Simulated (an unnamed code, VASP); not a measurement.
# TlAgS2 in VASP and in the unnamed code

```
Ag S Tl
1.0
     4.13844    0.00000    0.00000
     0.00000    4.13844    0.00000
     0.00000    0.00000    6.00234
Ag S Tl
1 2 1
Direct
  0.00000 0.00000 0.00000
  0.00000 0.50000 0.24458
  0.50000 0.00000 0.75542
  0.50000 0.50000 0.50000
```

Alike in both runs: task single point; functional PBE; k mesh 6 × 6 × 4; occupations fermi-dirac, width 0.02 eV; no spin polarisation.

|  | VASP | unnamed code |
| --- | --- | --- |
| version | VASP 6.6.1 | unnamed code |
| potentials or method | VASP PAW PBE potentials, release 64 (Ag, S, Tl_d) | plane waves, PAW |
| plane-wave cutoff (eV) | 520 | 420 |
| valence electrons in the cell | 36 | 44 |

|  | VASP | unnamed code | unnamed code less VASP |
| --- | --- | --- | --- |
| pressure (GPa) | 1.5 | 1.6 | +0.08 |
| rms of the force components (eV/Å) | 0.067 | 0.069 | +0.0023 |

VASP's potentials hold 36 valence electrons a cell and the unnamed code's 44, so a difference there can come from the potentials and not from the codes.

Neither program's run includes spin-orbit coupling.

Run times:

|  | VASP | unnamed code |
| --- | --- | --- |
| wall time | not given | 6.2 s |
| run on | 1 core | 2 threads |
| processor | Intel Xeon 8259CL | Arm Neoverse V1 |
| launch command | `mpirun -np 1 vasp_std > vasp.out` | `dft run input.yaml --threads 2 --pin off --max-ram 2764MiB --backend cpu --events-out ev --progress --plain --runs-dir out` |

Each time is that of a single run on a shared host, so it is rough. A time includes anything else that the run computed. The unnamed code was a development build. These times show the scale of the cost.
